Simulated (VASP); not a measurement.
MnO2: single point with PBEsol

MnO2:

```xyz
6
Lattice="4.3106 0.0000 0.0000 0.0000 4.3106 0.0000 0.0000 0.0000 2.8085" Properties=species:S:1:pos:R:3 pbc="T T T"
Mn    2.1553    2.1553    1.4043
Mn    0.0000    0.0000    0.0000
O     3.4697    0.8409    1.4043
O     2.9962    2.9962    0.0000
O     0.8409    3.4697    1.4043
O     1.3144    1.3144    0.0000
```

```
Program                : VASP 6.6.1
Task                   : single point
Functional             : PBEsol
Potentials or basis    : VASP PAW PBE potentials, release 64 (Mn_sv, O)
Cutoff                 : 700 eV
k mesh                 : 6 × 6 × 9
Occupations            : fermi-dirac, width 0.05 eV
Spin                   : collinear spin, ferromagnetic start
Starting moments       : [4.0, 4.0, 0.0, 0.0, 0.0, 0.0] μB
Dipole correction      : no
Further INCAR settings : ALGO = Normal; EDIFF = 1e-06; NBANDS = 40
```

- Pressure: 13.6 GPa
- Largest force: 0.248 eV/Å
- Net moment: 5.88 μB per cell
- Site moments: Mn +2.52; O +0.11 μB
- Valence electrons inside the program's atomic spheres: Mn 12.83; O 5.05

Forces in eV/Å, atoms in the order of the input:
```
Mn   0.000  0.000  0.000
Mn   0.000  0.000  0.000
O   -0.175  0.175  0.000
O    0.175  0.175  0.000
O    0.175 -0.175  0.000
O   -0.175 -0.175  0.000
```

Stress tensor (GPa, compression positive):
```
13.41  0.00  0.00
 0.00 13.41  0.00
 0.00  0.00 13.90
```

Levels at points of the mesh, in eV from the Fermi level:
Spin up:
```tsv
k point	band 27	band 28	band 29	band 30	band 31	band 32	band 33	band 34
(0.00, 0.00, 0.00)	-1.55	-1.55	-0.92	-0.03	-0.02	2.93	2.93	3.76
(0.50, 0.00, 0.00)	-1.48	-1.48	-0.71	-0.71	2.42	2.42	2.64	2.64
(0.50, 0.50, 0.00)	-2.53	-2.53	-0.01	-0.01	1.73	1.73	2.89	2.89
```
Spin down:
| k point | band 22 | band 23 | band 24 | band 25 | band 26 | band 27 |
| --- | --- | --- | --- | --- | --- | --- |
| (0.00, 0.00, 0.00) | -1.23 | -1.23 | -0.64 | -0.20 | 0.16 | 0.32 |
| (0.50, 0.00, 0.00) | -3.25 | -1.55 | -1.55 | 0.59 | 0.59 | 0.99 |
| (0.50, 0.50, 0.00) | -2.84 | -2.26 | -2.26 | -0.14 | -0.14 | 0.33 |

It took 3.5 min on 1 thread of AMD EPYC 9R45 96-Core Processor (Zen 5) (shared host), peak memory 0.34 GiB.

Caveat: the cell stands under pressure; the PAW data sets were made with another functional, which shifts forces and pressure a little; semilocal functionals often make such compounds metallic where correlation or magnetic order opens a gap, which also shifts bond lengths; the run started ferromagnetic, and an antiferromagnetic order may lie lower in energy. With open d or f shells a metallic result of PBEsol can be an artefact of self-interaction; +U or a hybrid may open a gap.
